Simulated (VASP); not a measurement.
Crystal: Fe.

```
Fe
1.0
    -1.43401    1.43401    1.43401
     1.43401   -1.43401    1.43401
     1.43401    1.43401   -1.43401
Fe
1
Cartesian
  0.0000 0.0000 0.0000
```

Base run:

```yaml
Program: VASP 6.6.1
Functional: r2SCAN
Potentials_or_basis: VASP PAW PBE potentials, release 64 (Fe)
Cutoff: 660 eV
k_mesh: 12 × 12 × 12
Occupations: methfessel-paxton, width 0.15 eV
Spin: no spin polarisation
```

Its results: band gap on the k mesh zero (bands 4 and 5 overlap by 1.78 eV); pressure -31.6 GPa.

Question: The run is repeated on the same cell with these changes: occupations from methfessel-paxton, width 0.15 eV to fermi-dirac, width 0.1 eV. What comes out?

Answer: Band gap on the k mesh zero (bands 4 and 5 overlap by 1.80 eV); pressure -30.4 GPa.

Caveats: the cell stands under tension; the PAW data sets were made with another functional, which shifts forces and pressure a little; the run has no spin polarisation.

Of two timed runs behind this (r2SCAN single point), the shorter needed 24 s of wall time and the longer 44 s, on one MPI rank of Intel Xeon 8481C. Launch command: `mpirun -np 1 vasp_std > vasp.out`. The hosts were shared, so the times are rough.
